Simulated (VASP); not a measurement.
# Nb6N7 in VASP: single point with PBE+D3(BJ)

Aim: the single point of Nb6N7 with PBE+D3(BJ).

Program: VASP 6.6.1. These are calculated values, not measurements. Logs are shortened: lines on timing, memory, paths and dates and some standing lists are left out, and cuts for length are marked.

## (1) The cell of the first run

The cell holds a slab with vacuum, 26 atoms: a = 6.201 Å, b = 6.201 Å, c = 25.429 Å, α = 90.00°, β = 90.00°, γ = 120.00°.

## (2) Single point, PBE+D3(BJ)

INCAR reads:

```
ALGO = Normal ; DIPOL = 0.5 0.5 0.456
EDIFF = 1E-6 ; ENCUT = 520
GGA = PE ; GGA_COMPAT = F
IDIPOL = 3 ; ISIF = 2
ISMEAR = 0 ; IVDW = 12
LASPH = T ; LCHARG = T
LDIPOL = T ; LELF = T
LREAL = F ; LVACPOTAV = T
LVHAR = T ; LWAVE = F
NBANDS = 132 ; NELM = 120
NELMDL = -8 ; PREC = Accurate
SIGMA = 0.1
```

KPOINTS reads:

```
k-points
0
Gamma
  4 4 1
```

POSCAR reads:

```
Nb6N7
1.0
    6.2011598397      0.0000000000      0.0000000000
   -3.1005799199      5.3703619541      0.0000000000
    0.0000000000      0.0000000000     25.4290322587
Nb N
12 14
Direct
    0.1666666666      0.3333333333      0.3146010402
    0.1666666667      0.8333333333      0.3146010402
    0.6666666667      0.3333333333      0.3146010402
    0.6666666667      0.8333333333      0.3146010402
    0.5000000000      0.5000000000      0.4141570468
    0.5000000000      0.0000000000      0.4141570468
    0.0000000000      0.5000000000      0.4141570468
    0.0000000000      0.0000000000      0.4141570468
    0.8255368580      0.6508929741      0.5096942221
    0.8279661142      0.1559322283      0.5269979764
    0.3253561161      0.6508929741      0.5096942221
    0.3282408207      0.1564816414      0.5270705274
    0.3333333334      0.1666666667      0.3643790435
    0.3333333333      0.6666666667      0.3643790435
    0.8333333333      0.1666666667      0.3643790435
    0.8333333333      0.6666666667      0.3643790435
    0.6566659272      0.3133926661      0.4634812058
    0.6759206226      0.8518412452      0.4633560437
    0.1567267389      0.3133926661      0.4634812058
    0.1760139304      0.8520278608      0.4633975399
   -0.0028482251      0.4943035498      0.5520721431
   -0.0050622063     -0.0100594884      0.5562972135
    0.4973223279      0.4946446559      0.5522387950
    0.4950027180     -0.0100594884      0.5562972135
    0.1770469674      0.8540939348      0.6686795929
    0.0749711544      0.6499423088      0.6730989172
```

Potentials or basis: VASP PAW PBE potentials, release 64 (Nb_sv, N).

Run with:

```bash
> cat potpaw_PBE.64/Nb_sv/POTCAR potpaw_PBE.64/N/POTCAR > POTCAR
> mpirun -np 1 vasp_std > vasp.out
```

OUTCAR:

```text
EDIFF = 1E-6
   ENCUT = 520
   GGA = PE
   ISIF = 2
   ISMEAR = 0
   IVDW = 12
   LASPH = T
   LREAL = F
   NELM = 120
   NELMDL = -8
   PREC = Accurate
 IVDW          = 12

 ion  position               nearest neighbor table
   1  0.167  0.333  0.315-  15 2.19  14 2.19  13 2.19
   2  0.167  0.833  0.315-  14 2.19  16 2.19  13 2.19
   3  0.667  0.333  0.315-  15 2.19  13 2.19  16 2.19
   4  0.667  0.833  0.315-  16 2.19  14 2.19  15 2.19
   5  0.500  0.500  0.414-  16 2.19  13 2.19  14 2.19  19 2.23  17 2.23  18 2.27   9 2.99  11 2.99

   6  0.500  0.000  0.414-  17 2.10  18 2.15  20 2.15  15 2.19  14 2.19  13 2.19
   7  0.000  0.500  0.414-  14 2.19  15 2.19  16 2.19  17 2.23  19 2.23  20 2.27  11 2.99   9 2.99

   8  0.000  0.000  0.414-  19 2.10  18 2.15  20 2.15  16 2.19  13 2.19  15 2.19
   9  0.826  0.651  0.510-  21 2.07  23 2.07  17 2.16  22 2.17  20 2.23  18 2.23   7 2.99   5 2.99

  10  0.828  0.156  0.527-  21 1.93  24 1.94  22 1.94  18 2.30  19 2.39  17 2.39
  11  0.325  0.651  0.510-  21 2.07  23 2.07  19 2.16  24 2.17  20 2.23  18 2.23   7 2.99   5 2.99

  12  0.328  0.156  0.527-  23 1.93  22 1.94  24 1.94  20 2.30  17 2.39  19 2.39
  13  0.333  0.167  0.364-   3 2.19   5 2.19   6 2.19   8 2.19   2 2.19   1 2.19
  14  0.333  0.667  0.364-   2 2.19   7 2.19   6 2.19   4 2.19   1 2.19   5 2.19
  15  0.833  0.167  0.364-   3 2.19   6 2.19   1 2.19   7 2.19   4 2.19   8 2.19
  16  0.833  0.667  0.364-   4 2.19   5 2.19   8 2.19   2 2.19   3 2.19   7 2.19
  17  0.657  0.313  0.463-   6 2.10   9 2.16   5 2.23   7 2.23  12 2.39  10 2.39
  18  0.676  0.852  0.463-   8 2.15   6 2.15  11 2.23   9 2.23   5 2.27  10 2.30
  19  0.157  0.313  0.463-   8 2.10  11 2.16   5 2.23   7 2.23  12 2.39  10 2.39
  20  0.176  0.852  0.463-   6 2.15   8 2.15   9 2.23  11 2.23   7 2.27  12 2.30
  21  0.997  0.494  0.552-  10 1.93  11 2.07   9 2.07
  22  0.995  0.990  0.556-  10 1.94  12 1.94   9 2.17
  23  0.497  0.495  0.552-  12 1.93  11 2.07   9 2.07
  24  0.495  0.990  0.556-  10 1.94  12 1.94  11 2.17
  25  0.177  0.854  0.669-  26 1.10
  26  0.075  0.650  0.673-  25 1.10

  LATTYP: Found a hexagonal cell.
 ALAT       =     6.2011598397
 C/A-ratio  =     4.1006896961

  Lattice vectors:

 A1 = (   6.2011598397,   0.0000000000,   0.0000000000)
 A2 = (  -3.1005799199,   5.3703619541,   0.0000000000)
 A3 = (   0.0000000000,   0.0000000000,  25.4290322587)

Analysis of symmetry for initial positions (statically):
=====================================================================
 Subroutine PRICEL returns:
 Original cell was already a primitive cell.

 Routine SETGRP: Setting up the symmetry group for a
 hexagonal supercell.

 Subroutine GETGRP returns: Found  2 space group operations
 (whereof  1 operations were pure point group operations)
 out of a pool of 24 trial point group operations.

The static configuration has the point symmetry C_1 .
 The point group associated with its full space group is C_1h.

Analysis of symmetry for dynamics (positions and initial velocities):
=====================================================================
 Subroutine PRICEL returns:
 Original cell was already a primitive cell.

 Routine SETGRP: Setting up the symmetry group for a
 hexagonal supercell.

 Subroutine GETGRP returns: Found  2 space group operations
 (whereof  1 operations were pure point group operations)
 out of a pool of 24 trial point group operations.

The dynamic configuration has the point symmetry C_1 .
 The point group associated with its full space group is C_1h.

 Subroutine INISYM returns: Found  2 space group operations
 (whereof  1 operations are pure point group operations),
 and found     1 'primitive' translations

----------------------------------------------------------------------------------------

                                     Primitive cell

  volume of cell :     846.8497

  direct lattice vectors                    reciprocal lattice vectors
     6.201159840  0.000000000  0.000000000     0.161260155  0.093103594  0.000000000
    -3.100579920  5.370361954  0.000000000     0.000000000  0.186207188  0.000000000
     0.000000000  0.000000000 25.429032259     0.000000000  0.000000000  0.039325130

  length of vectors
     6.201159840  6.201159840 25.429032259     0.186207188  0.186207188  0.039325130

  position of ions in fractional coordinates (direct lattice)
     0.166666667  0.333333333  0.314601040
     0.166666667  0.833333333  0.314601040
     0.666666667  0.333333333  0.314601040
     0.666666667  0.833333333  0.314601040
     0.500000000  0.500000000  0.414157047
     0.500000000  0.000000000  0.414157047
[... 18 lines left out ...]
     0.177046967  0.854093935  0.668679593
     0.074971154  0.649942309  0.673098917

  ion indices of the primitive-cell ions
   primitive index   ion index
                 1           1
                 2           2
                 3           3
                 4           4
                 5           5
                 6           6
[... 18 lines left out ...]
                25          25
                26          26

----------------------------------------------------------------------------------------

 KPOINTS: k-points

Automatic generation of k-mesh.
 Grid dimensions read from file:
 generate k-points for:    4    4    1

 Generating k-lattice:

  Cartesian coordinates                     Fractional coordinates (reciprocal lattice)
     0.040315039  0.023275899  0.000000000     0.250000000  0.000000000  0.000000000
     0.000000000  0.046551797  0.000000000     0.000000000  0.250000000  0.000000000
     0.000000000  0.000000000  0.039325130     0.000000000  0.000000000  1.000000000

  Length of vectors
     0.046551797  0.046551797  0.039325130

  Shift w.r.t. Gamma in fractional coordinates (k-lattice)
     0.000000000  0.000000000  0.000000000

 Subroutine IBZKPT returns following result:
 ===========================================

 Found      7 irreducible k-points:

 Following reciprocal coordinates:
            Coordinates               Weight
  0.000000  0.000000  0.000000      1.000000
  0.250000  0.000000  0.000000      4.000000
  0.000000  0.250000  0.000000      2.000000
  0.500000  0.000000  0.000000      2.000000
  0.000000  0.500000  0.000000      1.000000
  0.250000  0.250000  0.000000      4.000000
  0.500000  0.250000  0.000000      2.000000
   k-points           NKPTS =      7   k-points in BZ     NKDIM =      7   number of bands    NBANDS=    132
   number of dos      NEDOS =    301   number of ions     NIONS =     26
   total plane-waves  NPLWV = 442368
   dimension x,y,z NGX =    48 NGY =   48 NGZ =  192
   dimension x,y,z NGXF=    96 NGYF=   96 NGZF=  384
   ions per type =              12  14
   NGX,Y,Z   is equivalent  to a cutoff of  12.87, 12.87, 12.55 a.u.
   NGXF,Y,Z  is equivalent  to a cutoff of  25.74, 25.74, 25.10 a.u.
 SYSTEM =  unknown system
   PREC   = accura    normal or accurate (medium, high low for compatibility)
   ISTART =      0    job   : 0-new  1-cont  2-samecut
   ICHARG =      2    charge: 1-file 2-atom 10-const
   ISPIN  =      1    spin polarized calculation?
   LNONCOLLINEAR =      F non collinear calculations
   LSORBIT =      F    spin-orbit coupling
   LASPH  =      T    aspherical Exc in radial PAW
   ENCUT  =  520.0 eV  38.22 Ry    6.18 a.u.  11.53 11.53 47.28*2*pi/ulx,y,z
   NELM   =    120;   NELMIN=  2; NELMDL= -8     # of ELM steps
   EDIFF  = 0.1E-05   stopping-criterion for ELM
   LREAL  =      F    real-space projection
   EDIFFG = 0.1E-04   stopping-criterion for IOM
   NSW    =      0    number of steps for IOM
   IBRION =     -1    ionic relax: 0-MD 1-quasi-New 2-CG
   NFREE  =      0    steps in history (QN), initial steepest desc. (CG)
   ISIF   =      2    stress and relaxation
   ISYM   =      2    0-nonsym 1-usesym 2-fastsym
   POTIM  = 0.5000    time-step for ionic-motion
   TEBEG  =    0.0;   TEEND  =   0.0 temperature during run
   PSTRESS=    0.0 pullay stress
   NELECT =     226.0000    total number of electrons
   NUPDOWN=      -1.0000    fix difference up-down
   EMIN   =  10.00;   EMAX   =-10.00  energy-range for DOS
   EFERMI =   0.00;   METHOD = LEGACY
   ISMEAR =     0;   SIGMA  =   0.10  broadening in eV -4-tet -1-fermi 0-gaus
   EFERMI_NEDOS =   21; number of points for ismear=-14 and -15
   IALGO  =     38    algorithm
   IMIX   =      4    mixing-type and parameters
     AMIX     =   0.40;   BMIX     =  1.00
     AMIX_MAG =   1.60;   BMIX_MAG =  1.00
  volume/ion in A,a.u.               =      32.57       219.80
  Fermi-wavevector in a.u.,A,eV,Ry     =   1.054004  1.991779 15.115041  1.110924
  Thomas-Fermi vector in A             =   2.189147
   LORBIT       =      0    0 simple, 1 ext, 2 COOP (PROOUT), +10 PAW based schemes
   GGA     = PE    functional components
   LHFCALC =     F    Hartree Fock is set to
   AEXX    =    0.0000 exact exchange contribution
   IVDW    =    12    specifies the selected vdW correction
   LEPSILON=     F    determine dielectric tensor
   LRPA    =     F    only Hartree local field effects (RPA)
 non-spin polarized calculation
 Gauss-broadening in eV      SIGMA  =   0.10
  energy-cutoff  :      520.00
  volume of cell :      846.85
 maximum number of plane-waves:     22847
 NGX is ok and might be reduce to    48

 dipolmoment           0.000000      0.000000     -2.105923 electrons x Angstroem

 number of electron     225.9999994 magnetization

 dipolmoment           0.000000      0.000000      0.155213 electrons x Angstroem

 Free energy of the ion-electron system (eV)
  ---------------------------------------------------
  ext. energy  EPLUGINS =         0.00000000
  ---------------------------------------------------
  free energy    TOTEN  =      -253.49834647 eV

  energy without entropy =     -253.42715832  energy(sigma->0) =     -253.46275240

 E-fermi :   0.5686     XC(G=0):  -5.2326

 val. band max:        0.5615751369   @ k =   0.0000   0.5000   0.0000
 cond. band min:       0.5927194559   @ k =   0.5000   0.0000   0.0000
 fundamental gap:      0.0311443190
 Fermi energy:         0.5686048061

 k-point     1 :       0.0000    0.0000    0.0000
  band No.  band energies     occupation
      1     -55.8601      2.00000
      2     -55.8055      2.00000
      3     -55.5727      2.00000
      4     -55.5323      2.00000
      5     -55.5125      2.00000
      6     -55.4879      2.00000
[... 117 lines left out ...]
    124       2.2434      0.00000
    125       2.2505      0.00000

 k-point     2 :       0.2500    0.0000    0.0000
  band No.  band energies     occupation
      1     -55.8513      2.00000
      2     -55.8127      2.00000
      3     -55.5629      2.00000
      4     -55.5270      2.00000
      5     -55.5201      2.00000
      6     -55.4956      2.00000
[... 757 lines left out ...]
    124       1.8596      0.00000
    125       1.9517      0.00000
 [bands above 125 left out]

------------------------ aborting loop because EDIFF is reached ----------------------------------------

 Edisp (eV)   -8.73106

 E8    (eV) :    -3.8973

  FORCE on cell =-STRESS in cart. coord.  units (eV):
  Direction    XX          YY          ZZ          XY          YZ          ZX
  --------------------------------------------------------------------------------------
  -------------------------------------------------------------------------------------
  Total      -8.30619    -3.20553    -2.18676     0.00000     1.49310    -0.00000
  in kB     -15.71470    -6.06462    -4.13720     0.00000     2.82484    -0.00000
  external pressure =       -8.64 kB  Pullay stress =        0.00 kB

 VOLUME and BASIS-vectors are now :
 -----------------------------------------------------------------------------
  energy-cutoff  :      520.00
  volume of cell :      846.85
      direct lattice vectors                 reciprocal lattice vectors
     6.201159840  0.000000000  0.000000000     0.161260155  0.093103594  0.000000000
    -3.100579920  5.370361954  0.000000000     0.000000000  0.186207188  0.000000000
     0.000000000  0.000000000 25.429032259     0.000000000  0.000000000  0.039325130

 POSITION                                       TOTAL-FORCE (eV/Angst)
 -----------------------------------------------------------------------------------
     -0.00000      1.79012      8.00000         0.001597     -0.161619      0.554097
     -1.55029      4.47530      8.00000         0.000000     -0.158155      0.898958
      3.10058      1.79012      8.00000        -0.001597     -0.161619      0.554097
      1.55029      4.47530      8.00000         0.000000     -0.162143      0.896981
      1.55029      2.68518     10.53161        -0.000000      0.551853      0.735406
      3.10058      0.00000     10.53161        -0.006945     -0.212447      0.152060
[... 18 lines left out ...]
     -1.55029      4.58679     17.00387        -0.000000      1.739616     -0.177931
     -1.55029      3.49043     17.11625         0.000000     -1.738044      0.176000
 -----------------------------------------------------------------------------------
    total drift:                                0.000009     -0.000042     -0.000506

  FREE ENERGIE OF THE ION-ELECTRON SYSTEM (eV)
  ---------------------------------------------------
  free  energy   TOTEN  =      -262.2294081893 eV

  energy  without entropy=     -262.1582200340  energy(sigma->0) =     -262.19381411

 vacuum level on the upper side and lower side of the slab         6.273         5.429
```

Wall time 82 min (1 thread of Oxide Virtual Turin-like, shared host); peak memory 1.1 GiB.

What came out:

* Free energy: -262.2294 eV
* Largest force: 1.749 eV/Å
* Band gap on the k mesh: zero (bands 113 and 114 overlap by 0.13 eV)
* Dispersion energy per atom: -0.336 eV

Forces in eV/Å, atoms in the order of the input:
```
Nb   0.002 -0.162  0.554
Nb   0.000 -0.158  0.899
Nb  -0.002 -0.162  0.554
Nb   0.000 -0.162  0.897
Nb   0.000  0.552  0.735
Nb  -0.007 -0.212  0.152
Nb   0.000  0.559  0.748
Nb   0.007 -0.212  0.152
Nb  -0.008 -0.002  0.013
Nb   0.000 -0.004 -0.006
Nb   0.008 -0.002  0.013
Nb   0.000  0.001  0.001
N    0.000 -0.125 -1.025
N    0.000  0.108 -1.278
N    0.000 -0.128 -1.024
N    0.000  0.108 -1.278
N    0.000  0.000 -0.009
N    0.000 -0.002  0.000
N    0.000  0.000 -0.009
N    0.000 -0.008 -0.006
N    0.000 -0.003 -0.024
N    0.000  0.008 -0.014
N    0.000 -0.005 -0.029
N    0.000  0.008 -0.014
N    0.000  1.740 -0.178
N    0.000 -1.738  0.176
```

Caveat: the standard files for N, O and F lose accuracy on very short bonds.

The gap in the log of VASP goes by the Fermi energy; the results here count the filled bands.